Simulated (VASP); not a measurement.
Wanted: the native input for a VASP 6.6.1 run.

- Task: electric field gradients
- Functional: PBE
- Potentials or basis: VASP PAW PBE potentials, release 64 (Si)
- Cutoff: 520 eV
- k mesh: 4 × 4 × 4
- Occupations: fermi-dirac, width 0.05 eV
- Spin: no spin polarisation
- Dipole correction: no
- Further INCAR settings: ALGO = Normal; EDIFF = 1e-08; NBANDS = 11

The structure of Si lies in POSCAR:

```
Si
1.0
    0.0000000000      2.7349159646      2.7349159646
    2.7349159646      0.0000000000      2.7349159646
    2.7349159646      2.7349159646      0.0000000000
Si
2
Direct
    0.0000000000      0.0000000000      0.0000000000
    0.2500000000      0.2500000000      0.2500000000
```

The input as run:

INCAR

```
PREC = Accurate
ENCUT = 520
EDIFF = 1E-8
ISMEAR = -1
SIGMA = 0.05
LREAL = F
LASPH = T
NELM = 60
ALGO = Normal
ISIF = 2
LWAVE = F
LCHARG = F
GGA = PE
LEFG = T
NBANDS = 11
```

KPOINTS

```
regular mesh
0
Gamma
  4 4 4
```

Potentials or basis: VASP PAW PBE potentials, release 64 (Si).

Launch:

```sh
$ cat potpaw_PBE.64/Si/POTCAR > POTCAR
$ mpirun -np 1 vasp_std > vasp.out
```

Results of the run:

- Pressure: 0.5 GPa
- Band gap on the k mesh: 0.74 eV, indirect (least direct gap 2.54 eV)

Caveat: the k points lie up to 0.50 Å⁻¹ apart; without QUAD_EFG the Cq values of the log hold for a quadrupole moment of 1 mb, not for the nuclei.

It took 4.1 s on 1 thread of Intel(R) Xeon(R) 6975P-C (Granite Rapids) (shared host), peak memory 0.15 GiB.
